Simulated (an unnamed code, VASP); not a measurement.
# Two plane-wave programs on SiAg2Br6

```
Si Ag Br
1.0
     6.71874    0.00000    0.00000
     0.00000    6.71874    0.00000
     0.00000    0.00000    4.75087
Si Ag Br
1 2 6
Direct
  0.00000 0.00000 0.00000
  0.50000 0.00000 0.50000
  0.00000 0.50000 0.50000
  0.00000 0.00000 0.50000
  0.50000 0.50000 0.50000
  0.25000 0.25000 0.00000
  0.75000 0.75000 0.00000
  0.25000 0.75000 0.00000
  0.75000 0.25000 0.00000
```

Change from the starting cell: ordered vacancies on the cation sites of perovskite (P4/mmm, No. 123).

Alike in both runs: task relaxation of cell and atoms; functional PBE; k mesh 4 × 4 × 4; occupations gaussian, width 0.1 eV; no spin polarisation.

|  | VASP | unnamed code |
| --- | --- | --- |
| version | VASP 6.6.1 | unnamed code |
| potentials or method | VASP PAW PBE potentials, release 64 (Si, Ag, Br), cutoff 600 eV | scalar-relativistic, plane waves, PAW |
| valence electrons in the cell | 68 | 84 |

```csv
,VASP,unnamed code,unnamed code less VASP
"gap on the k mesh at the Fermi level, each at its own relaxed structure (eV)",0.34,0.39,+0.052
relaxed volume (Å³/atom),28.39,28.05,-0.343
relaxed length of the cell vector where the two differ most in proportion (Å),5.681,5.543,-0.1382
```

VASP's potentials hold 68 valence electrons a cell and the unnamed code's 84, so a difference there can come from the potentials and not from the codes.

Noted on VASP's run: the volume moved by over 15 %.

How long it took:

- unnamed code: 169 s of wall time on 1 thread of an Intel Xeon at 2.5 GHz (Skylake/Cascade Lake), started by `dft run input.yaml --threads 1 --pin off --max-ram 2560MiB --backend cpu --events-out ev --progress --plain --runs-dir out`.

Each time is that of a single run on a host shared with other jobs, which can slow it. The unnamed code's time covers its whole relaxation, of 6 steps. The unnamed code was a development build. These times show the scale of the cost.
